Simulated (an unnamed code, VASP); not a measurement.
# Two plane-wave programs on Li8HCl8

```
Li Cl H
1.0
     0.00000    5.08425    5.08425
     5.08425    0.00000    5.08425
     5.08425    5.08425    0.00000
Li Cl H
8 8 1
Direct
  0.99814 0.99783 0.99872
  0.99835 0.99805 0.50533
  0.99807 0.50530 0.99865
  0.00569 0.49786 0.49844
  0.50531 0.99786 0.99875
  0.49804 0.00558 0.49840
  0.49812 0.49790 0.00593
  0.49806 0.49785 0.49843
  0.24404 0.24397 0.24416
  0.24365 0.24360 0.76911
  0.24416 0.76741 0.24428
  0.25104 0.74952 0.74985
  0.76800 0.24393 0.24410
  0.74967 0.25081 0.74989
  0.74956 0.74944 0.25148
  0.74964 0.74953 0.74986
  0.37486 0.37392 0.37663
```

Alike in both runs: functional PBEsol; k mesh 2 × 2 × 2; occupations gaussian, width 0.02 eV; collinear spin.

The unnamed code relaxed the structure, and its values are those at the end. VASP's run is a single point on that final structure, the one shown.

|  | VASP | unnamed code |
| --- | --- | --- |
| version | VASP 6.6.1 | unnamed code |
| potentials or method | VASP PAW PBE potentials, release 64 (Li_sv, Cl, H) | scalar-relativistic, plane waves, PAW |
| plane-wave cutoff (eV) | 520 | 420 |
| valence electrons in the cell | 81 | 81 |

VASP gave:

| Item | Value |
| --- | --- |
| gap on the k mesh at the Fermi level (eV) | 0.60 |
| rms of the force components (eV/Å) | 0.007 |
| net moment per atom (μB) | 0.06 |
| size of the moment on the site where the two differ most (μB) | 0.30 |

Task: Which values does the unnamed code return?

Result: gap on the k mesh at the Fermi level (eV): 0.60; rms of the force components (eV/Å): 0.007; net moment per atom (μB): 0.06; size of the moment on the site where the two differ most (μB): 0.54.

VASP's potentials were made for PBE, not for PBEsol. Site moments also hang on the region over which each program counts them. The functional is the same, so the differences come from potentials, cutoffs and numerics.

The k mesh is coarse, so the values compare programs but aren't converged. Noted on VASP's run: the cutoff is under 1.25 times that of the potentials, so the pressure is a little rough.

Cost of the runs:

- unnamed code: 27 s of wall time on 2 threads of an Arm Neoverse V2, started by `dft run input.yaml --threads 2 --pin off --max-ram 5120MiB --backend cpu --events-out ev --progress --plain --runs-dir out`.

Each time is that of a single run on a shared host, so it is rough. The unnamed code's time covers its whole relaxation, of 4 steps. The unnamed code was a development build.
